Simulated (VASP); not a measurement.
Write the native input for VASP 6.6.1 that does the following.

```yaml
Task: single point
Functional: r2SCAN
Potentials_or_basis: VASP PAW PBE potentials, release 64 (B_h, N_h)
Cutoff: 1460 eV
k_mesh: 12 × 12 × 6
Occupations: gaussian, width 0.01 eV
Spin: no spin polarisation
Dipole_correction: no
Further_INCAR_settings: ALGO = Normal; EDIFF = 1e-06; NBANDS = 16
```

The system is BN.

```
B N
1.0
     2.66097    0.00000    0.00000
    -1.33049    2.20313    0.00000
     0.00000    0.00000    4.20782
B N
2 2
Direct
  0.33432 0.66863 0.00029
  0.66568 0.33137 0.50029
  0.33163 0.66327 0.37471
  0.66837 0.33673 0.87471
```

This cell differs from its parent crystal: uniaxial x strain +4.6%.

One way to write it, as run:

POSCAR

```
BN
1.0
    2.6609717014      0.0000000000      0.0000000000
   -1.3304858507      2.2031253271      0.0000000000
    0.0000000000      0.0000000000      4.2078153363
B N
2 2
Direct
    0.3343169296      0.6686338592      0.0002922596
    0.6656830704      0.3313661408      0.5002922596
    0.3316333579      0.6632667157      0.3747077404
    0.6683666421      0.3367332843      0.8747077404
```

INCAR.step1

```
SYSTEM = BN
PREC = Accurate
ENCUT = 1460
ISMEAR = 0
SIGMA = 0.01
LREAL = .False.
LASPH = .True.
NELM = 120
NBANDS = 16
GGA = PE
ALGO = Normal
EDIFF = 1E-5
LWAVE = .True.
LCHARG = .False.
GGA_COMPAT = .False.
```

INCAR.step2

```
SYSTEM = BN
PREC = Accurate
ENCUT = 1460
EDIFF = 1E-6
ISMEAR = 0
SIGMA = 0.01
LREAL = .False.
LASPH = .True.
NELM = 120
ALGO = Normal
ISIF = 2
LWAVE = .False.
LCHARG = .True.
METAGGA = R2SCAN
LMIXTAU = .True.
LELF = .True.
LVHAR = .True.
NBANDS = 16
ISTART = 1
GGA_COMPAT = .False.
```

KPOINTS

```
Automatic mesh
0
Gamma
  12 12 6
  0 0 0
```

Potentials or basis: VASP PAW PBE potentials, release 64 (B_h, N_h).

The run is started by

```sh
$ cat potpaw_PBE.64/B_h/POTCAR potpaw_PBE.64/N_h/POTCAR > POTCAR
$ cp INCAR.step1 INCAR
$ mpirun -np 1 vasp_std > vasp.out
$ cp INCAR.step2 INCAR
$ mpirun -np 1 vasp_std > vasp.out
```

Results of the run:

| Item | Value |
| --- | --- |
| Pressure | -15.9 GPa |
| Band gap on the k mesh | 5.74 eV (least direct gap 8.21 eV) |

Caveat: the cell differs from its parent crystal (uniaxial x strain +4.6%); the stress differs along the axes, from -39 to -3 GPa; the structure was generated, so it needn't be the stable form of BN; the PAW data sets were made with another functional, which shifts forces and pressure a little.

It took 6.1 min on 1 thread of Intel(R) Xeon(R) 6975P-C (Granite Rapids), on a shared host, peak memory 0.44 GiB.
